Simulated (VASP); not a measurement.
Wanted: the native input for a VASP 6.6.1 run.

```
Task                   : relaxation of cell and atoms
Functional             : PBE
Potentials or basis    : VASP PAW PBE potentials, release 64 (Be, Zn, Se)
Cutoff                 : 600 eV
k mesh                 : 5 × 5 × 3
Occupations            : gaussian, width 0.2 eV
Spin                   : no spin polarisation
Dipole correction      : no
Further INCAR settings : ALGO = Normal; EDIFF = 1e-07; IBRION = 2; EDIFFG = -0.08; NSW = 36; ISIF = 3
```

The structure of Be3ZnSe lies in POSCAR:

```
Be3ZnSe
1.0
    3.5474741000      0.0000000000      0.0000000000
   -1.7737370500      3.0722026900      0.0000000000
    0.0000000000      0.0000000000      5.6605864600
Be Zn Se
3 1 1
Direct
    0.4149880700      0.0000000000      0.6244362300
    0.0000000000      0.4149880700      0.6244362300
    0.5850119300      0.5850119300      0.6244362300
    0.0000000000      0.0000000000      0.0957812800
    0.0000000000      0.0000000000      0.5405856100
```

The cell was generated, and may not be a known phase.

The input as run:

INCAR

```
PREC     = Accurate       # precision mode
ENCUT    = 600            # plane-wave cutoff, eV
EDIFF    = 1E-7           # SCF threshold, eV
ISMEAR   = 0              # smearing method
SIGMA    = 0.2            # smearing width, eV
LREAL    = F              # projectors in reciprocal space
LASPH    = T              # aspherical terms in the spheres
NELM     = 120            # most SCF steps
ALGO     = Normal         # electronic algorithm
ISIF     = 3              # what is computed and relaxed
LWAVE    = F              # write WAVECAR
LCHARG   = F              # write CHGCAR
GGA      = PE             # functional
IBRION   = 2              # ionic algorithm
NSW      = 36             # ionic steps
EDIFFG   = -0.08          # ionic threshold
GGA_COMPAT= F            
NELMIN   = 4
```

KPOINTS

```
regular mesh
0
Gamma
  5 5 3
```

Potentials or basis: VASP PAW PBE potentials, release 64 (Be, Zn, Se).

Command:

```bash
$ cat potpaw_PBE.64/Be/POTCAR potpaw_PBE.64/Zn/POTCAR potpaw_PBE.64/Se/POTCAR > POTCAR
$ mpirun -np 1 vasp_std > vasp.out
```

Results of the run:

```json
{
 "Relaxed volume": "16.34 Å³/atom",
 "Relaxed cell": "a = 3.971 Å, b = 3.971 Å, c = 5.983 Å, α = 90.00°, β = 90.00°, γ = 120.00°",
 "Space group after relaxing (to 0.1 Å)": "P31m (No. 157)",
 "Energy gained by relaxing": "3123.3 meV/atom",
 "Ionic steps": "32",
 "Pressure after relaxing": "-0.2 GPa",
 "Largest force after relaxing": "0.042 eV/Å",
 "Band gap on the k mesh": "zero (bands 12 and 13 overlap by 0.43 eV)"
}
```

Caveat: the k points lie up to 0.37 Å⁻¹ apart in the final cell; the volume moved by over 15 % at a fixed basis, so the end points are rough; semilocal functionals underestimate gaps, and a narrow one can read as zero; the relaxation stopped at a loose force limit of 0.08 eV/Å, so its end isn't a converged minimum.

It took 9.3 min on 1 thread of Intel Xeon 8481C, with other jobs on the host, peak memory 0.21 GiB.
